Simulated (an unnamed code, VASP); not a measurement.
## One calculation of BaLu2Sn2, two programs

Contents of INCAR:

```
SYSTEM = BaLu2Sn2
PREC = Accurate
ENCUT = 600
EDIFF = 1E-6
ISMEAR = -1
SIGMA = 0.1
LREAL = .False.
LASPH = .True.
NELM = 120
ALGO = Normal
ISIF = 2
LWAVE = .False.
LCHARG = .True.
GGA = PE
LELF = .True.
LVHAR = .True.
NBANDS = 52
GGA_COMPAT = .False.
```

The input KPOINTS:

```
Automatic mesh
0
Gamma
  8 8 8
  0 0 0
```

POSCAR

```
BaLu2Sn2
1.0
    0.0000000000      4.8719510000      0.0000000000
    4.8719510000      0.0000000000      0.0000000000
    2.4359750000      2.4359750000     -5.7480910000
Ba Lu Sn
1 2 2
Direct
    0.0000000000      0.0000000000      0.0000000000
    0.7500000000      0.2500000000      0.5000000000
    0.2500000000      0.7500000000      0.5000000000
    0.3760000000      0.3760000000      0.2480000000
    0.6240000000      0.6240000000      0.7520000000
```

Input for the unnamed code:

```yaml
crystal:
  lattice:
    - [0.0, 4.871951, 0.0]
    - [4.871951, 0.0, 0.0]
    - [2.435975, 2.435975, -5.748091]
  atoms:
    - { symbol: Ba, position: [0.0, 0.0, 0.0] }
    - { symbol: Lu, position: [0.75, 0.25, 0.5] }
    - { symbol: Lu, position: [0.25, 0.75, 0.5] }
    - { symbol: Sn, position: [0.376, 0.376, 0.248] }
    - { symbol: Sn, position: [0.624, 0.624, 0.752] }
  symmetry: { tolerance: 0.0003 }
kpoints:
  mp_grid: { grid: [8, 8, 8], shift: [0, 0, 0] }
  band_path:
    path:
      - [0.0, 0.0, 0.0]
      - [0.5, 0.5, 0.5]
      - [0.5, 0.5, 0.25]
      - [0.0, 0.5, 0.0]
      - [0.0, 0.0, 0.0]
      - [0.0, 0.0, -0.5]
      - [0.0, 0.41020161, -0.2948992]
      - [0.0, 0.58979839, 0.2948992]
      - [0.0, 0.0, 0.0]
      - [0.5, 0.5, 0.5]
      - [0.41020161, 0.58979839, 0.5]
    npoints: 6
magnetization:
  spin_polarized: false
scf:
  occupations: { method: fermi_dirac }
  lower_state_search: "off"
  max_iter: 200
hamiltonian:
  pseudopotentials: { kind: paw }
  xc: pbe
basis:
  ecutwfc: 420
  fft_grid_basis: typed
output:
  forces: true
  stress: true
  eigenvalues: true
  bader: true
  populations: true
  elf: true
  write_potential: true
  volumetric_format: npy
  dos:
    e_range: [-12, 8]
    de: 0.05
    projected: { site_lists: { Ba: [Ba], Lu: [Lu], Sn: [Sn] } }
checkpoint:
  read: saved_state
```

Alike in both runs: task single point; functional PBE; k mesh 8 × 8 × 8; no spin polarisation.

|  | VASP | unnamed code |
| --- | --- | --- |
| version | VASP 6.6.1 | unnamed code |
| potentials or method | VASP PAW PBE potentials, release 64 (Ba_sv, Lu, Sn_d), cutoff 600 eV | PAW plane waves |
| occupations | fermi-dirac, width 0.1 eV | fermi-dirac |
| valence electrons in the cell | 88 | 88 |

|  | VASP | unnamed code | unnamed code less VASP |
| --- | --- | --- | --- |
| pressure (GPa) | 15.3 | 14.8 | -0.51 |
| traceless stress, the component that is largest in VASP (GPa) | 2.34 | 2.32 | -0.023 |
| rms of the force components (eV/Å) | 0.471 | 0.464 | -0.0066 |

Atom by atom the forces differ by 0.007 eV/Å (rms over components).

Spin-orbit coupling is off throughout.
